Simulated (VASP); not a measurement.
# N (P6_3/mmc) in VASP: a series of runs

The runs below take N through electric field gradients, with PBE.

Program: VASP 6.6.1. These are calculated values, not measurements. Logs are shortened: lines on timing, memory, paths and dates and some standing lists are left out, and cuts for length are marked.

## (1) The cell of the first run

It takes space group P6_3/mmc (No. 194, hexagonal). The conventional cell has a = 1.839 Å, b = 1.839 Å, c = 7.648 Å, α = 90.00°, β = 90.00°, γ = 120.00°. N (site symmetry -6m2) has 6 N at 1.84 Å within 2.4 Å.

## (2) Electric field gradients, PBE (x and y stretched by -4 %, z held)

Contents of INCAR:

```
  ALGO = Normal
  EDIFF = 1E-8
  ENCUT = 520
  GGA = PE
  ISIF = 2
  ISMEAR = -1
  LASPH = T
  LCHARG = F
  LEFG = T
  LREAL = F
  LWAVE = F
  NBANDS = 12
  NELM = 60
  PREC = Accurate
  SIGMA = 0.05
```

Contents of KPOINTS:

```
k-points
0
Gamma
  19 19 10
```

Contents of POSCAR:

```
N
1.0
    1.8392594011      0.0000000000      0.0000000000
   -0.9196297006      1.5928453655      0.0000000000
    0.0000000000      0.0000000000      7.6475803133
N
2
Direct
    0.3333333333      0.6666666667      0.2500000000
    0.6666666667      0.3333333333      0.7500000000
```

Potentials or basis: VASP PAW PBE potentials, release 64 (N).

Launch:

```console
$ cat potpaw_PBE.64/N/POTCAR > POTCAR
$ mpirun -np 1 vasp_std > vasp.out
```

OUTCAR:

```text
EDIFF = 1E-8
   ENCUT = 520
   GGA = PE
   ISIF = 2
   ISMEAR = -1
   LASPH = T
   LREAL = F
   NELM = 60
   PREC = Accurate

 ion  position               nearest neighbor table
   1  0.333  0.667  0.250-
   2  0.667  0.333  0.750-

  LATTYP: Found a hexagonal cell.
 ALAT       =     1.8392594011
 C/A-ratio  =     4.1579672279

  Lattice vectors:

 A1 = (   1.8392594011,   0.0000000000,   0.0000000000)
 A2 = (  -0.9196297006,   1.5928453655,   0.0000000000)
 A3 = (   0.0000000000,   0.0000000000,   7.6475803133)

Analysis of symmetry for initial positions (statically):
=====================================================================
 Subroutine PRICEL returns:
 Original cell was already a primitive cell.

 Routine SETGRP: Setting up the symmetry group for a
 hexagonal supercell.

 Subroutine GETGRP returns: Found 24 space group operations
 (whereof 12 operations were pure point group operations)
 out of a pool of 24 trial point group operations.

The static configuration has the point symmetry D_3d.
 The point group associated with its full space group is D_6h.

Analysis of symmetry for dynamics (positions and initial velocities):
=====================================================================
 Subroutine PRICEL returns:
 Original cell was already a primitive cell.

 Routine SETGRP: Setting up the symmetry group for a
 hexagonal supercell.

 Subroutine GETGRP returns: Found 24 space group operations
 (whereof 12 operations were pure point group operations)
 out of a pool of 24 trial point group operations.

The dynamic configuration has the point symmetry D_3d.
 The point group associated with its full space group is D_6h.

 Subroutine INISYM returns: Found 24 space group operations
 (whereof 12 operations are pure point group operations),
 and found     1 'primitive' translations

----------------------------------------------------------------------------------------

                                     Primitive cell

  volume of cell :      22.4048

  direct lattice vectors                    reciprocal lattice vectors
     1.839259401  0.000000000  0.000000000     0.543697099  0.313903666  0.000000000
    -0.919629701  1.592845366  0.000000000     0.000000000  0.627807333  0.000000000
     0.000000000  0.000000000  7.647580313     0.000000000  0.000000000  0.130760314

  length of vectors
     1.839259401  1.839259401  7.647580313     0.627807333  0.627807333  0.130760314

  position of ions in fractional coordinates (direct lattice)
     0.333333333  0.666666667  0.250000000
     0.666666667  0.333333333  0.750000000

  ion indices of the primitive-cell ions
   primitive index   ion index
                 1           1
                 2           2

----------------------------------------------------------------------------------------

 KPOINTS: k-points

Automatic generation of k-mesh.
 Grid dimensions read from file:
 generate k-points for:   19   19   10

 Generating k-lattice:

  Cartesian coordinates                     Fractional coordinates (reciprocal lattice)
     0.028615637  0.016521246  0.000000000     0.052631579 -0.000000000  0.000000000
     0.000000000  0.033042491  0.000000000     0.000000000  0.052631579  0.000000000
     0.000000000  0.000000000  0.013076031     0.000000000  0.000000000  0.100000000

  Length of vectors
     0.033042491  0.033042491  0.013076031

  Shift w.r.t. Gamma in fractional coordinates (k-lattice)
     0.000000000  0.000000000  0.000000000

 Subroutine IBZKPT returns following result:
 ===========================================

 Found    240 irreducible k-points:

 Following reciprocal coordinates:
            Coordinates               Weight
  0.000000  0.000000  0.000000      1.000000
  0.052632  0.000000  0.000000      6.000000
  0.105263  0.000000  0.000000      6.000000
  0.157895  0.000000  0.000000      6.000000
  0.210526 -0.000000  0.000000      6.000000
  0.263158 -0.000000  0.000000      6.000000
[... 16 lines left out ...]
  0.263158  0.105263  0.000000     12.000000
  0.315789  0.105263  0.000000     12.000000
 [... further k-points ...]
   k-points           NKPTS =    240   k-points in BZ     NKDIM =    240   number of bands    NBANDS=     12
   number of dos      NEDOS =    301   number of ions     NIONS =      2
   total plane-waves  NPLWV =  11760
   dimension x,y,z NGX =    14 NGY =   14 NGZ =   60
   dimension x,y,z NGXF=    28 NGYF=   28 NGZF=  120
   ions per type =               2
   NGX,Y,Z   is equivalent  to a cutoff of  12.65, 12.65, 13.04 a.u.
   NGXF,Y,Z  is equivalent  to a cutoff of  25.31, 25.31, 26.09 a.u.
 SYSTEM =  unknown system
   PREC   = accura    normal or accurate (medium, high low for compatibility)
   ISTART =      0    job   : 0-new  1-cont  2-samecut
   ICHARG =      2    charge: 1-file 2-atom 10-const
   ISPIN  =      1    spin polarized calculation?
   LNONCOLLINEAR =      F non collinear calculations
   LSORBIT =      F    spin-orbit coupling
   LASPH  =      T    aspherical Exc in radial PAW
   ENCUT  =  520.0 eV  38.22 Ry    6.18 a.u.   3.42  3.42 14.22*2*pi/ulx,y,z
   NELM   =     60;   NELMIN=  2; NELMDL= -5     # of ELM steps
   EDIFF  = 0.1E-07   stopping-criterion for ELM
   LREAL  =      F    real-space projection
   EDIFFG = 0.1E-06   stopping-criterion for IOM
   NSW    =      0    number of steps for IOM
   IBRION =     -1    ionic relax: 0-MD 1-quasi-New 2-CG
   NFREE  =      0    steps in history (QN), initial steepest desc. (CG)
   ISIF   =      2    stress and relaxation
   ISYM   =      2    0-nonsym 1-usesym 2-fastsym
   POTIM  = 0.5000    time-step for ionic-motion
   TEBEG  =    0.0;   TEEND  =   0.0 temperature during run
   PSTRESS=    0.0 pullay stress
   NELECT =      10.0000    total number of electrons
   NUPDOWN=      -1.0000    fix difference up-down
   EMIN   =  10.00;   EMAX   =-10.00  energy-range for DOS
   EFERMI =   0.00;   METHOD = LEGACY
   ISMEAR =    -1;   SIGMA  =   0.05  broadening in eV -4-tet -1-fermi 0-gaus
   EFERMI_NEDOS =   21; number of points for ismear=-14 and -15
   IALGO  =     38    algorithm
   IMIX   =      4    mixing-type and parameters
     AMIX     =   0.40;   BMIX     =  1.00
     AMIX_MAG =   1.60;   BMIX_MAG =  1.00
  volume/ion in A,a.u.               =      11.20        75.60
  Fermi-wavevector in a.u.,A,eV,Ry     =   1.251107  2.364250 21.296790  1.565270
  Thomas-Fermi vector in A             =   2.385070
   LORBIT       =      0    0 simple, 1 ext, 2 COOP (PROOUT), +10 PAW based schemes
   GGA     = PE    functional components
   LHFCALC =     F    Hartree Fock is set to
   AEXX    =    0.0000 exact exchange contribution
   IVDW    =     0    specifies the selected vdW correction
   LEPSILON=     F    determine dielectric tensor
   LRPA    =     F    only Hartree local field effects (RPA)
 non-spin polarized calculation
  energy-cutoff  :      520.00
  volume of cell :       22.40
 maximum number of plane-waves:       624
 NGX is ok and might be reduce to    14

 number of electron      10.0000002 magnetization

 Free energy of the ion-electron system (eV)
  ---------------------------------------------------
  ext. energy  EPLUGINS =         0.00000000
  ---------------------------------------------------
  free energy    TOTEN  =        -8.30286475 eV

  energy without entropy =       -8.28443715  energy(sigma->0) =       -8.29365095

 E-fermi :   1.5373     XC(G=0):  -9.3905

 val. band max:        1.5292357021   @ k =   0.3684   0.1053   0.2000
 cond. band min:       1.5427683985   @ k =   0.3158   0.1579   0.3000
 fundamental gap:      0.0135326964
 Fermi energy:         1.5373066566

 k-point     1 :       0.0000    0.0000    0.0000
  band No.  band energies     occupation
      1     -19.6547      2.00000
      2     -19.6027      2.00000
      3      -5.2511      2.00000
      4      -4.5278      2.00000
      5       6.8905      0.00000
      6       9.9163      0.00000
      7       9.9163      0.00000
      8       9.9172      0.00000
      9       9.9172      0.00000
     10      10.6637      0.00000
     11      16.5918      0.00000
     12      22.6496      0.00000
[... 331 lines left out ...]
 k-point    24 :       0.3158    0.1053    0.0000
  band No.  band energies     occupation
      1     -13.0647      2.00000
      2     -13.0269      2.00000
      3      -2.0991      2.00000
      4      -2.0828      2.00000
      5       0.4923      2.00000
      6       0.8410      2.00000
      7       4.9689      0.00000
      8       4.9741      0.00000
      9      15.1213      0.00000
     10      15.8762      0.00000
     11      20.7728      0.00000
     12      24.3443      0.00000

 [... further k-points ...]
[... 5 lines left out ...]
  --------------------------------------------------------------------------------------
  -------------------------------------------------------------------------------------
  Total        3.2276461      3.2276461     -0.0163186     -0.0000000      0.0000000      0.0000000
  in kB      230.8106539    230.8106539     -1.1669504     -0.0000000      0.0000000      0.0000000
  external PRESSURE =     153.4847858 kB  Pullay stress =       0.0000000 kB

 VOLUME and BASIS-vectors are now :
 -----------------------------------------------------------------------------
  energy-cutoff  :      520.00
  volume of cell :       22.40
      direct lattice vectors                 reciprocal lattice vectors
     1.839259401  0.000000000  0.000000000     0.543697099  0.313903666  0.000000000
    -0.919629701  1.592845366  0.000000000     0.000000000  0.627807333  0.000000000
     0.000000000  0.000000000  7.647580313     0.000000000  0.000000000  0.130760314

 POSITION                                       TOTAL-FORCE (eV/Angst)
 -----------------------------------------------------------------------------------
     -0.00000      1.06190      1.91190        -0.000000      0.000000      0.000000
      0.91963      0.53095      5.73569         0.000000     -0.000000      0.000000
 -----------------------------------------------------------------------------------
    total drift:                               -0.000000      0.000000     -0.000000

  FREE ENERGIE OF THE ION-ELECTRON SYSTEM (eV)
  ---------------------------------------------------
  free  energy   TOTEN  =        -8.3028647515 eV

  energy  without entropy=       -8.2844371543  energy(sigma->0) =       -8.29365095

 Electric field gradients (V/A^2)
---------------------------------------------------------------------
 ion       V_xx      V_yy      V_zz      V_xy      V_xz      V_yz
---------------------------------------------------------------------
   1      46.684    46.684   -93.369    -0.000     0.000    -0.000
   2      46.684    46.684   -93.369    -0.000    -0.000     0.000
---------------------------------------------------------------------

 Electric field gradients after diagonalization (V/A^2)
 (convention: |V_zz| > |V_xx| > |V_yy|)
----------------------------------------------------------------------
 ion       V_xx      V_yy      V_zz     asymmetry (V_yy - V_xx)/ V_zz
----------------------------------------------------------------------
   1      46.685    46.684   -93.369       0.000
   2      46.685    46.684   -93.369       0.000
----------------------------------------------------------------------

           NMR quadrupolar parameters

 Cq : quadrupolar parameter    Cq=e*Q*V_zz/h
 eta: asymmetry parameters     (V_yy - V_xx)/ V_zz
 Q  : nuclear electric quadrupole moment in mb (millibarn)
----------------------------------------------------------------------
 ion       Cq(MHz)       eta       Q (mb)
----------------------------------------------------------------------
   1      -0.226       0.000       1.000
   2      -0.226       0.000       1.000
----------------------------------------------------------------------
```

It took 21 s on 1 thread of Intel Xeon 6975P-C (Granite Rapids), shared host; peak memory 0.16 GiB.

What came out:

```yaml
Free_energy: -8.3029 eV
Pressure: 15.3 GPa
Band_gap_on_the_k_mesh: zero (bands 5 and 6 overlap by 11.79 eV)
Largest_electric_field_gradient_by_atom: N -93.4 V/Å²
```

Electric field gradients, principal values (V/Å²):
| atom | least | middle | greatest (by size) |
| --- | --- | --- | --- |
| 1 N | 46.684 | 46.685 | -93.369 |
| 2 N | 46.684 | 46.685 | -93.369 |

Caveat: the cell differs from its parent crystal (x and y stretched by -4 %, z held); the stress differs along the axes, from -0 to 23 GPa; without QUAD_EFG the Cq values of the log hold for a quadrupole moment of 1 mb, not for the nuclei; this functional lacks dispersion, which binds layers or chains, so the pressure and a relaxed spacing across them are unreliable.

## (3) Electric field gradients, PBE

This run uses another cell than the first one, of 12.16 Å³/atom.

Contents of INCAR:

```
SYSTEM = N
PREC = Accurate
ENCUT = 520
EDIFF = 1E-8
ISMEAR = -1
SIGMA = 0.05
LREAL = .False.
LASPH = .True.
NELM = 60
ALGO = Normal
ISIF = 2
LWAVE = .False.
LCHARG = .False.
GGA = PE
LEFG = .True.
NBANDS = 12
```

Contents of KPOINTS:

```
regular mesh
0
Gamma
  19 19 10
  0 0 0
```

Contents of POSCAR:

```
N
1.0
    1.9158952095      0.0000000000      0.0000000000
   -0.9579476047      1.6592139224      0.0000000000
    0.0000000000      0.0000000000      7.6475803133
N
2
Direct
    0.3333333333      0.6666666667      0.2500000000
    0.6666666667      0.3333333333      0.7500000000
```

Potentials or basis: VASP PAW PBE potentials, release 64 (N).

Launch:

```console
$ cat potpaw_PBE.64/N/POTCAR > POTCAR
$ mpirun -np 1 vasp_std > vasp.out
```

OUTCAR:

```text
SYSTEM = N
   PREC = Accurate
   ENCUT = 520
   EDIFF = 1E-8
   ISMEAR = -1
   LREAL = .False.
   LASPH = .True.
   NELM = 60
   ISIF = 2
   GGA = PE

 ion  position               nearest neighbor table
   1  0.333  0.667  0.250-
   2  0.667  0.333  0.750-

  LATTYP: Found a hexagonal cell.
 ALAT       =     1.9158952095
 C/A-ratio  =     3.9916485387

  Lattice vectors:

 A1 = (   1.9158952095,   0.0000000000,   0.0000000000)
 A2 = (  -0.9579476047,   1.6592139224,   0.0000000000)
 A3 = (   0.0000000000,   0.0000000000,   7.6475803133)

Analysis of symmetry for initial positions (statically):
=====================================================================
 Subroutine PRICEL returns:
 Original cell was already a primitive cell.

 Routine SETGRP: Setting up the symmetry group for a
 hexagonal supercell.

 Subroutine GETGRP returns: Found 24 space group operations
 (whereof 12 operations were pure point group operations)
 out of a pool of 24 trial point group operations.

The static configuration has the point symmetry D_3d.
 The point group associated with its full space group is D_6h.

Analysis of symmetry for dynamics (positions and initial velocities):
=====================================================================
 Subroutine PRICEL returns:
 Original cell was already a primitive cell.

 Routine SETGRP: Setting up the symmetry group for a
 hexagonal supercell.

 Subroutine GETGRP returns: Found 24 space group operations
 (whereof 12 operations were pure point group operations)
 out of a pool of 24 trial point group operations.

The dynamic configuration has the point symmetry D_3d.
[... 165 lines left out ...]
     10      10.2122      0.00000
     11      16.4361      0.00000
     12      21.7841      0.00000
[... 331 lines left out ...]
 k-point    24 :       0.3158    0.1053    0.0000
  band No.  band energies     occupation
      1     -13.1119      2.00000
      2     -13.0694      2.00000
      3      -2.8915      2.00000
      4      -2.8726      2.00000
      5      -0.1290      2.00000
      6       0.2289      1.99993
      7       3.6868      0.00000
      8       3.6933      0.00000
      9      14.1136      0.00000
     10      14.6899      0.00000
     11      19.4824      0.00000
     12      23.4133      0.00000

 [... further k-points ...]
[... 5 lines left out ...]
  --------------------------------------------------------------------------------------
  -------------------------------------------------------------------------------------
  Total        0.0151680      0.0151680     -0.0206051      0.0000000      0.0000000      0.0000000
  in kB        0.9996366      0.9996366     -1.3579591      0.0000000      0.0000000      0.0000000
  external PRESSURE =       0.2137713 kB  Pullay stress =       0.0000000 kB

 VOLUME and BASIS-vectors are now :
 -----------------------------------------------------------------------------
  energy-cutoff  :      520.00
  volume of cell :       24.31
      direct lattice vectors                 reciprocal lattice vectors
     1.915895209  0.000000000  0.000000000     0.521949215  0.301347520  0.000000000
    -0.957947605  1.659213922  0.000000000     0.000000000  0.602695039  0.000000000
     0.000000000  0.000000000  7.647580313     0.000000000  0.000000000  0.130760314

 POSITION                                       TOTAL-FORCE (eV/Angst)
 -----------------------------------------------------------------------------------
     -0.00000      1.10614      1.91190         0.000000      0.000000      0.000000
      0.95795      0.55307      5.73569        -0.000000     -0.000000      0.000000
 -----------------------------------------------------------------------------------
    total drift:                               -0.000000      0.000000      0.000000

  FREE ENERGIE OF THE ION-ELECTRON SYSTEM (eV)
  ---------------------------------------------------
  free  energy   TOTEN  =        -8.4422669635 eV

  energy  without entropy=       -8.4296073329  energy(sigma->0) =       -8.43593715

 Electric field gradients (V/A^2)
---------------------------------------------------------------------
 ion       V_xx      V_yy      V_zz      V_xy      V_xz      V_yz
---------------------------------------------------------------------
   1      44.164    44.164   -88.328     0.000     0.000     0.000
   2      44.164    44.164   -88.328     0.000     0.000     0.000
---------------------------------------------------------------------

 Electric field gradients after diagonalization (V/A^2)
 (convention: |V_zz| > |V_xx| > |V_yy|)
----------------------------------------------------------------------
 ion       V_xx      V_yy      V_zz     asymmetry (V_yy - V_xx)/ V_zz
----------------------------------------------------------------------
   1      44.164    44.164   -88.328       0.000
   2      44.164    44.164   -88.328       0.000
----------------------------------------------------------------------

           NMR quadrupolar parameters

 Cq : quadrupolar parameter    Cq=e*Q*V_zz/h
 eta: asymmetry parameters     (V_yy - V_xx)/ V_zz
 Q  : nuclear electric quadrupole moment in mb (millibarn)
----------------------------------------------------------------------
 ion       Cq(MHz)       eta       Q (mb)
----------------------------------------------------------------------
   1      -0.214       0.000       1.000
   2      -0.214       0.000       1.000
----------------------------------------------------------------------
```

stdout:

```text
POSCAR found type information on POSCAR N
 POSCAR found :  1 types and       2 ions
 scaLAPACK will be used
 LDA part: xc-table for (Slater+PW92), standard interpolation
 POSCAR, INCAR and KPOINTS ok, starting setup
 FFT: planning ... GRIDC
 FFT: planning ... GRID_SOFT
 FFT: planning ... GRID
 WAVECAR not read
 entering main loop
ion   1

ion   2
```

It took 23 s on 1 thread of Intel Xeon 6975P-C (Granite Rapids), shared host; peak memory 0.16 GiB.

Results:

* Free energy: -8.4423 eV
* Pressure: 0.0 GPa
* Band gap on the k mesh: zero (bands 5 and 6 overlap by 11.23 eV)
* Largest electric field gradient by atom: N -88.3 V/Å²

Electric field gradients, principal values (V/Å²):
```
atom   least  middle  greatest (by size)
 1 N  44.164  44.164             -88.328
 2 N  44.164  44.164             -88.328
```

Caveat: without QUAD_EFG the Cq values of the log hold for a quadrupole moment of 1 mb, not for the nuclei; this functional lacks dispersion, which binds layers or chains, so the pressure and a relaxed spacing across them are unreliable.

(Continued in part 2 of 2.)
